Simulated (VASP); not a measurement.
# Ca2MgN2 in VASP: settings compared, part 2 of 3

VASP 6.6.1. Earlier steps stand in the parts before.

## 3. Relaxation of cell and atoms, BLYP

The input, INCAR:

```
  AGGAC = 1.0
  AGGAX = 1.0
  ALDAC = 0.0
  ALDAX = 1.0
  ALGO = Normal
  EDIFF = 1E-7
  EDIFFG = -0.01
  ENCUT = 600
  GGA = B5
  GGA_COMPAT = False
  IBRION = 2
  ISIF = 3
  ISMEAR = 0
  ISYM = 0
  LASPH = True
  LCHARG = False
  LREAL = False
  LWAVE = False
  NELM = 120
  NELMIN = 4
  NSW = 25
  PREC = Accurate
  SIGMA = 0.1
```

The input, KPOINTS:

```
k-points
0
Gamma
  2 2 1
```

The input, POSCAR:

```
Ca2MgN2
1.0
    3.1055337007     -1.7987363718      0.0000000000
    3.1055337007      1.7987363718      0.0000000000
   -0.0119057446      0.0000000000      8.2309665291
Ca Mg N
2 1 2
Direct
    0.6662775000      0.6662775000      0.2755630000
    0.3337225000      0.3337225000      0.7244370000
    0.0000000000      0.0000000000      0.0000000000
    0.6677860000      0.6677860000      0.8416470000
    0.3322140000      0.3322140000      0.1583530000
```

Potentials or basis: VASP PAW PBE potentials, release 64 (Ca_sv, Mg, N).

On the command line:

```bash
$ cat potpaw_PBE.64/Ca_sv/POTCAR potpaw_PBE.64/Mg/POTCAR potpaw_PBE.64/N/POTCAR > POTCAR
$ mpirun -np 1 vasp_std > vasp.out
```

OUTCAR:

```text
EDIFF = 1E-7
   EDIFFG = -0.01
   ENCUT = 600
   GGA = B5
   IBRION = 2
   ISIF = 3
   ISMEAR = 0
   ISYM = 0
   LASPH = True
   LREAL = False
   NELM = 120
   NELMIN = 4
   NSW = 25
   PREC = Accurate

 ion  position               nearest neighbor table
   1  0.666  0.666  0.276-   5 2.29   5 2.29   5 2.29   3 3.07   3 3.07   3 3.07
   2  0.334  0.334  0.724-   4 2.29   4 2.29   4 2.29   3 3.07   3 3.07   3 3.07
   3  0.000  0.000  0.000-   4 2.44   5 2.44   4 2.45   4 2.45   5 2.45   5 2.45   2 3.07   1 3.07
                             2 3.07   1 3.07   1 3.07   2 3.07
   4  0.668  0.668  0.842-   2 2.29   2 2.29   2 2.29   3 2.44   3 2.45   3 2.45
   5  0.332  0.332  0.158-   1 2.29   1 2.29   1 2.29   3 2.44   3 2.45   3 2.45

IMPORTANT INFORMATION: All symmetrisations will be switched off!
NOSYMM: (Re-)initialisation of all symmetry stuff for point group C_1.

----------------------------------------------------------------------------------------

                                     Primitive cell

  volume of cell :      91.9570

  direct lattice vectors                    reciprocal lattice vectors
     3.105533701 -1.798736372  0.000000000     0.161002922 -0.277972919  0.000232884
     3.105533701  1.798736372  0.000000000     0.161002922  0.277972919  0.000232884
    -0.011905745  0.000000000  8.230966529     0.000000000  0.000000000  0.121492415

  length of vectors
     3.588842725  3.588842725  8.230975140     0.321233465  0.321233465  0.121492415

  position of ions in fractional coordinates (direct lattice)
     0.666277500  0.666277500  0.275563000
     0.333722500  0.333722500  0.724437000
     0.000000000  0.000000000  0.000000000
     0.667786000  0.667786000  0.841647000
     0.332214000  0.332214000  0.158353000

  ion indices of the primitive-cell ions
   primitive index   ion index
                 1           1
                 2           2
                 3           3
                 4           4
                 5           5

----------------------------------------------------------------------------------------

 KPOINTS: k-points

Automatic generation of k-mesh.
 Grid dimensions read from file:
 generate k-points for:    2    2    1

 Generating k-lattice:

  Cartesian coordinates                     Fractional coordinates (reciprocal lattice)
     0.080501461 -0.138986460  0.000116442     0.500000000  0.000000000  0.000000000
     0.080501461  0.138986460  0.000116442     0.000000000  0.500000000  0.000000000
     0.000000000  0.000000000  0.121492415     0.000000000  0.000000000  1.000000000

  Length of vectors
     0.160616732  0.160616732  0.121492415

  Shift w.r.t. Gamma in fractional coordinates (k-lattice)
     0.000000000  0.000000000  0.000000000

 Subroutine IBZKPT returns following result:
 ===========================================

 Found      4 irreducible k-points:

 Following reciprocal coordinates:
            Coordinates               Weight
  0.000000  0.000000  0.000000      1.000000
  0.500000  0.000000  0.000000      1.000000
  0.000000  0.500000  0.000000      1.000000
  0.500000  0.500000  0.000000      1.000000
   k-points           NKPTS =      4   k-points in BZ     NKDIM =      4   number of bands    NBANDS=     20
   number of dos      NEDOS =    301   number of ions     NIONS =      5
   total plane-waves  NPLWV =  63000
   dimension x,y,z NGX =    30 NGY =   30 NGZ =   70
   dimension x,y,z NGXF=    60 NGYF=   60 NGZF=  140
   ions per type =               2   1   2
   NGX,Y,Z   is equivalent  to a cutoff of  13.90, 13.90, 14.14 a.u.
   NGXF,Y,Z  is equivalent  to a cutoff of  27.79, 27.79, 28.28 a.u.
 SYSTEM =  unknown system
   PREC   = accura    normal or accurate (medium, high low for compatibility)
   ISTART =      0    job   : 0-new  1-cont  2-samecut
   ICHARG =      2    charge: 1-file 2-atom 10-const
   ISPIN  =      1    spin polarized calculation?
   LNONCOLLINEAR =      F non collinear calculations
   LSORBIT =      F    spin-orbit coupling
   LASPH  =      T    aspherical Exc in radial PAW
   ENCUT  =  600.0 eV  44.10 Ry    6.64 a.u.   7.17  7.17 16.44*2*pi/ulx,y,z
   NELM   =    120;   NELMIN=  4; NELMDL= -5     # of ELM steps
   EDIFF  = 0.1E-06   stopping-criterion for ELM
   LREAL  =      F    real-space projection
   EDIFFG = -.1E-01   stopping-criterion for IOM
   NSW    =     25    number of steps for IOM
   IBRION =      2    ionic relax: 0-MD 1-quasi-New 2-CG
   NFREE  =      1    steps in history (QN), initial steepest desc. (CG)
   ISIF   =      3    stress and relaxation
   ISYM   =      0    0-nonsym 1-usesym 2-fastsym
   POTIM  = 0.5000    time-step for ionic-motion
   TEBEG  =    0.0;   TEEND  =   0.0 temperature during run
   PSTRESS=    0.0 pullay stress
   NELECT =      32.0000    total number of electrons
   NUPDOWN=      -1.0000    fix difference up-down
   EMIN   =  10.00;   EMAX   =-10.00  energy-range for DOS
   EFERMI =   0.00;   METHOD = LEGACY
   ISMEAR =     0;   SIGMA  =   0.10  broadening in eV -4-tet -1-fermi 0-gaus
   EFERMI_NEDOS =   21; number of points for ismear=-14 and -15
   IALGO  =     38    algorithm
   IMIX   =      4    mixing-type and parameters
     AMIX     =   0.40;   BMIX     =  1.00
     AMIX_MAG =   1.60;   BMIX_MAG =  1.00
  volume/ion in A,a.u.               =      18.39       124.11
  Fermi-wavevector in a.u.,A,eV,Ry     =   1.151498  2.176016 18.040622  1.325948
  Thomas-Fermi vector in A             =   2.288156
   LORBIT       =      0    0 simple, 1 ext, 2 COOP (PROOUT), +10 PAW based schemes
   GGA     = B5    functional components
   LHFCALC =     F    Hartree Fock is set to
   AEXX    =    0.0000 exact exchange contribution
   IVDW    =     0    specifies the selected vdW correction
   LEPSILON=     F    determine dielectric tensor
   LRPA    =     F    only Hartree local field effects (RPA)
 conjugate gradient relaxation of ions
 non-spin polarized calculation
 Gauss-broadening in eV      SIGMA  =   0.10
  energy-cutoff  :      600.00
  volume of cell :       91.96
 maximum number of plane-waves:      3080
 NGX is ok and might be reduce to    30
   NGX = 15   NGY = 15   NGZ = 33

--------------------------------------- Ionic step        1  -------------------------------------------

 number of electron      32.0000001 magnetization

 Free energy of the ion-electron system (eV)
  ---------------------------------------------------
  ext. energy  EPLUGINS =         0.00000000
  ---------------------------------------------------
  free energy    TOTEN  =       -22.33333786 eV

  energy without entropy =      -22.28941245  energy(sigma->0) =      -22.31137515

------------------------ aborting loop because EDIFF is reached ----------------------------------------

  FORCE on cell =-STRESS in cart. coord.  units (eV):
  Direction    XX          YY          ZZ          XY          YZ          ZX
  --------------------------------------------------------------------------------------
  -------------------------------------------------------------------------------------
  Total       -0.1289381     -0.1170588      1.2640526     -0.0000001     -0.0000006     -0.0443952
  in kB       -2.2465036     -2.0395290     22.0237439     -0.0000019     -0.0000102     -0.7735025
  external PRESSURE =       5.9125704 kB  Pullay stress =       0.0000000 kB
[... 98 lines left out ...]
  FREE ENERGIE OF THE ION-ELECTRON SYSTEM (eV)
  ---------------------------------------------------
  free  energy   TOTEN  =       -22.3625023953 eV

  energy  without entropy=      -22.3157393636  energy(sigma->0) =      -22.33912088

 E-fermi :   2.6096     XC(G=0):  -8.4622

 val. band max:        2.5732397761   @ k =   0.5000   0.5000   0.0000
 cond. band min:       4.2128490061   @ k =   0.5000   0.0000   0.0000
 fundamental gap:      1.6396092300
 Fermi energy:         2.6096446693

 k-point     1 :       0.0000    0.0000    0.0000
  band No.  band energies     occupation
      1     -36.2230      2.00000
      2     -36.2216      2.00000
      3     -17.6527      2.00000
      4     -17.6126      2.00000
      5     -17.2215      2.00000
      6     -17.2213      2.00000
[... 81 lines left out ...]
     19       6.5348      0.00000
     20       6.8766      0.00000

[... ionic steps 4 to 14 ...]

--------------------------------------- Ionic step       15  -------------------------------------------

 number of electron      31.9999999 magnetization

------------------------ aborting loop because EDIFF is reached ----------------------------------------
[... 73 lines left out ...]
--------------------------------------- Ionic step       17  -------------------------------------------

 number of electron      31.9999999 magnetization

 Free energy of the ion-electron system (eV)
  ---------------------------------------------------
  ext. energy  EPLUGINS =         0.00000000
  ---------------------------------------------------
  free energy    TOTEN  =       -22.45577854 eV

  energy without entropy =      -22.41558183  energy(sigma->0) =      -22.43568019

 E-fermi :   2.2781     XC(G=0):  -8.0627

 val. band max:        2.2489265166   @ k =   0.5000   0.5000   0.0000
 cond. band min:       4.1425315681   @ k =   0.0000   0.5000   0.0000
 fundamental gap:      1.8936050514
 Fermi energy:         2.2780972558

 k-point     1 :       0.0000    0.0000    0.0000
  band No.  band energies     occupation
      1     -36.6974      2.00000
      2     -36.6968      2.00000
      3     -18.1090      2.00000
      4     -18.0834      2.00000
      5     -17.7036      2.00000
      6     -17.7034      2.00000
[... 113 lines left out ...]
  FREE ENERGIE OF THE ION-ELECTRON SYSTEM (eV)
  ---------------------------------------------------
  free  energy   TOTEN  =       -22.4557785428 eV

  energy  without entropy=      -22.4155818339  energy(sigma->0) =      -22.43568019

 reached required accuracy - stopping structural energy minimisation
```

Run time: 9.9 min. Hardware: 1 thread of Intel Xeon Platinum 8259CL at 2.50GHz (Skylake/Cascade Lake), shared host; peak memory 0.25 GiB.

What came out:

```
Free energy                           : -22.4558 eV
Relaxed volume                        : 20.37 Å³/atom
Relaxed cell                          : a = 3.555 Å, b = 3.555 Å, c = 9.282 Å, α = 90.31°, β = 90.31°, γ = 60.26°
Space group after relaxing (to 0.1 Å) : P-3m1 (No. 164)
Energy gained by relaxing             : 24.5 meV/atom
Ionic steps                           : 17
Pressure after relaxing               : 0.0 GPa
Largest force after relaxing          : 0.009 eV/Å
Band gap on the k mesh                : zero (bands 16 and 17 overlap by 0.38 eV)
```

Forces in eV/Å, atoms in the order of the input:
```
Ca  -0.003  0.000 -0.009
Ca   0.003  0.000  0.009
Mg   0.000  0.000  0.000
N   -0.002  0.000  0.001
N    0.002  0.000 -0.001
```

Step by step:
```tsv
step	energy change (eV)	largest force (eV/Å)	pressure (GPa)	volume (Å³)
1	0.0000	0.1989	0.59	91.96
2	-0.0167	0.2103	0.02	92.86
3	-0.0292	0.4613	-0.97	94.54
4	-0.0390	0.4147	-0.67	94.49
5	-0.0556	0.2740	0.27	94.33
6	-0.0573	0.2091	0.71	94.25
7	-0.0683	0.1828	0.60	94.92
8	-0.0943	0.1553	0.32	96.96
9	-0.1171	0.1658	-0.04	101.09
10	-0.1174	0.1700	-0.07	101.53
11	-0.1214	0.0642	-0.24	102.22
12	-0.1217	0.0233	-0.21	102.08
13	-0.1220	0.0375	0.25	101.48
14	-0.1222	0.0274	0.07	101.71
15	-0.1224	0.0203	0.00	101.80
16	-0.1224	0.0110	0.02	101.78
17	-0.1224	0.0094	0.01	101.84
```

Final structure:
```
Ca Mg N
1.0
     3.07433   -1.78438   -0.00834
     3.07433    1.78438   -0.00834
    -0.03366    0.00000    9.28202
Ca Mg N
2 1 2
Cartesian
  4.0852 0.0000 2.2739
  2.0298 0.0000 6.9914
  0.0000 0.0000 0.0000
  4.0828 0.0000 7.9917
  2.0322 0.0000 1.2736
```

Levels at points of the mesh, in eV from the Fermi level:
```tsv
k point	band 13	band 14	band 15	band 16	band 17	band 18	band 19	band 20
(0.00, 0.00, 0.00)	-0.84	-0.67	-0.65	-0.42	-0.41	3.00	4.04	5.41
(0.50, 0.00, 0.00)	-1.20	-0.75	-0.17	-0.03	1.86	2.30	3.74	3.93
(0.00, 0.50, 0.00)	-1.20	-0.75	-0.17	-0.03	1.86	2.30	3.74	3.93
(0.50, 0.50, 0.00)	-1.24	-0.77	-0.18	-0.03	1.87	2.34	3.73	3.92
```

Caveat: the k points lie up to 1.02 Å⁻¹ apart in the final cell, too coarse for converged energies, forces and pressures; semilocal functionals underestimate gaps, and a narrow one can read as zero; the PAW data sets were made with another functional, which shifts forces and pressure a little.

## 4. Single point, PBE, collinear spin

The input, INCAR:

```
ALGO     = Normal         # electronic algorithm
EDIFF    = 1E-6           # SCF threshold, eV
ENCUT    = 600            # plane-wave cutoff, eV
GGA      = PE             # functional
GGA_COMPAT= False        
ISIF     = 2              # what is computed and relaxed
ISMEAR   = 0              # smearing method
ISPIN    = 2              # spin polarisation
LASPH    = True           # aspherical terms in the spheres
LCHARG   = True           # write CHGCAR
LELF     = True           # ELF
LORBIT   = 11             # projections on sites
LREAL    = False          # projectors in reciprocal space
LVHAR    = True         
LWAVE    = False          # write WAVECAR
MAGMOM   = 0 -5 0 0 0     # initial moments
NBANDS   = 28             # bands
NELM     = 200            # most SCF steps
PREC     = Accurate       # precision mode
SIGMA    = 0.1            # smearing width, eV
```

KPOINTS is that of step 3.

Edit POSCAR of step 3 so:

```diff
@@ -12,2 +12,2 @@
     0.6677860000      0.6677860000      0.8416470000
-    0.3322140000      0.3322140000      0.1583530000
+    0.3402641461      0.3402641461      0.1583530000
```

Potentials or basis: VASP PAW PBE potentials, release 64 (Ca_sv, Mg, N).

On the command line:

```bash
$ cat potpaw_PBE.64/Ca_sv/POTCAR potpaw_PBE.64/Mg/POTCAR potpaw_PBE.64/N/POTCAR > POTCAR
$ mpirun -np 1 vasp_std > vasp.out
```

OUTCAR:

```text
EDIFF = 1E-6
   ENCUT = 600
   GGA = PE
   ISIF = 2
   ISMEAR = 0
   ISPIN = 2
   LASPH = True
   LORBIT = 11
   LREAL = False
   NELM = 200
   PREC = Accurate

 ion  position               nearest neighbor table
   1  0.666  0.666  0.276-   5 2.24   5 2.31   5 2.31   3 3.07   3 3.07   3 3.07
   2  0.334  0.334  0.724-   4 2.29   4 2.29   4 2.29   3 3.07   3 3.07   3 3.07
   3  0.000  0.000  0.000-   5 2.43   5 2.43   4 2.44   4 2.45   4 2.45   5 2.48   2 3.07   1 3.07
                             2 3.07   1 3.07   1 3.07   2 3.07
   4  0.668  0.668  0.842-   2 2.29   2 2.29   2 2.29   3 2.44   3 2.45   3 2.45
   5  0.340  0.340  0.158-   1 2.24   1 2.31   1 2.31   3 2.43   3 2.43   3 2.48

  LATTYP: Found a base centered monoclinic cell.
 ALAT       =     6.2110674014
 B/A-ratio  =     0.5792036233
 C/A-ratio  =     1.3252110479
 COS(beta)  =    -0.0014464561

  Lattice vectors:

 A1 = (   3.1055337007,  -1.7987363718,   0.0000000000)
 A2 = (   3.1055337007,   1.7987363718,   0.0000000000)
 A3 = (  -0.0119057446,   0.0000000000,   8.2309665291)
[... 376 lines left out ...]
  --------------------------------------------------------------------------------------
  -------------------------------------------------------------------------------------
  Total       -0.6895320     -1.2341055      0.2945301      0.0000000      0.0000000      0.1903781
  in kB      -12.0138004    -21.5019704      5.1316343      0.0000000      0.0000000      3.3169813
  external PRESSURE =      -9.4613789 kB  Pullay stress =       0.0000000 kB

 VOLUME and BASIS-vectors are now :
 -----------------------------------------------------------------------------
  energy-cutoff  :      600.00
  volume of cell :       91.96
      direct lattice vectors                 reciprocal lattice vectors
     3.105533701 -1.798736372  0.000000000     0.161002922 -0.277972919  0.000232884
     3.105533701  1.798736372  0.000000000     0.161002922  0.277972919  0.000232884
    -0.011905745  0.000000000  8.230966529     0.000000000  0.000000000  0.121492415

 POSITION                                       TOTAL-FORCE (eV/Angst)
 -----------------------------------------------------------------------------------
      4.13501      0.00000      2.26815         0.298347      0.000000     -0.229220
      2.06415      0.00000      5.96282         0.031972      0.000000      0.251682
      0.00000      0.00000      0.00000         0.013676      0.000000     -0.007307
      4.13764      0.00000      6.92757         0.005192      0.000000      0.192915
      2.11152      0.00000      1.30340        -0.349187      0.000000     -0.208071
 -----------------------------------------------------------------------------------
    total drift:                                0.000041     -0.000000     -0.000236

  FREE ENERGIE OF THE ION-ELECTRON SYSTEM (eV)
  ---------------------------------------------------
  free  energy   TOTEN  =       -24.3547477350 eV

  energy  without entropy=      -24.3341942020  energy(sigma->0) =      -24.34447097

 total charge

# of ion       s       p       d       tot
------------------------------------------
    1        2.055   5.857   0.417   8.329
    2        2.055   5.857   0.416   8.328
    3        0.143   0.130   0.034   0.308
    4        1.254   2.344   0.000   3.597
    5        1.254   2.344   0.000   3.598
--------------------------------------------------
tot          6.762  16.532   0.867  24.160

 magnetization (x)

# of ion       s       p       d       tot
------------------------------------------
    1        0.001  -0.008   0.005  -0.002
    2        0.001  -0.008   0.006  -0.002
    3        0.003   0.003  -0.003   0.003
    4       -0.004  -0.151   0.000  -0.155
    5       -0.004  -0.152   0.000  -0.156
--------------------------------------------------
tot         -0.005  -0.316   0.008  -0.312
```

stdout:

```text
POSCAR found type information on POSCAR CaMgN
 POSCAR found :  3 types and       5 ions
 scaLAPACK will be used
 LDA part: xc-table for (Slater+PW92), standard interpolation
 POSCAR, INCAR and KPOINTS ok, starting setup
 FFT: planning ... GRIDC
 FFT: planning ... GRID_SOFT
 FFT: planning ... GRID
 WAVECAR not read
 entering main loop
```

Wall time 42 s (1 thread of Intel Xeon Platinum 8259CL at 2.50GHz (Skylake/Cascade Lake), shared host); peak memory 0.28 GiB.

Results:

| Property | Result |
| --- | --- |
| Free energy | -24.3547 eV |
| Pressure | -0.9 GPa |
| Largest force | 0.406 eV/Å |
| Net moment | -0.50 μB per cell |
| Site moments | Ca -0.00; Mg +0.00; N -0.15, -0.16 μB |
| Valence electrons inside the program's atomic spheres | Ca 8.33; Mg 0.31; N 3.60 |

Forces in eV/Å, atoms in the order of the input:
```
Ca   0.298  0.000 -0.229
Ca   0.032  0.000  0.252
Mg   0.014  0.000 -0.007
N    0.005  0.000  0.193
N   -0.349  0.000 -0.208
```

Stress tensor (GPa, compression positive):
```
-1.20  0.00  0.33
 0.00 -2.15  0.00
 0.33  0.00  0.51
```

Levels at points of the mesh, in eV from the Fermi level:
Spin up:
| k point | band 13 | band 14 | band 15 | band 16 | band 17 | band 18 |
| --- | --- | --- | --- | --- | --- | --- |
| (0.00, 0.00, 0.00) | -0.69 | -0.68 | -0.54 | -0.47 | -0.43 | 4.18 |
| (0.50, 0.00, 0.00) | -1.20 | -0.76 | -0.17 | 0.02 | 1.44 | 2.13 |
| (0.50, 0.50, 0.00) | -1.14 | -0.76 | -0.17 | 0.04 | 1.45 | 2.17 |
Spin down:
```csv
k point,band 12,band 13,band 14,band 15,band 16,band 17,band 18,band 19,band 20,band 21
"(0.00, 0.00, 0.00)",-1.04,-0.98,-0.82,-0.80,-0.61,-0.56,4.10,4.22,5.35,5.37
"(0.50, 0.00, 0.00)",-2.02,-1.57,-0.88,-0.41,-0.30,1.35,2.09,3.82,4.44,5.61
"(0.50, 0.50, 0.00)",-2.02,-1.50,-0.89,-0.41,-0.31,1.36,2.13,3.76,4.35,5.59
```

Caveat: the k points lie up to 1.01 Å⁻¹ apart, too coarse for converged energies, forces and pressures; a moment this small can come from the mesh or the smearing.

[end of part 2 of 3]

The gap in the log of VASP goes by the Fermi energy; the results here count the filled bands.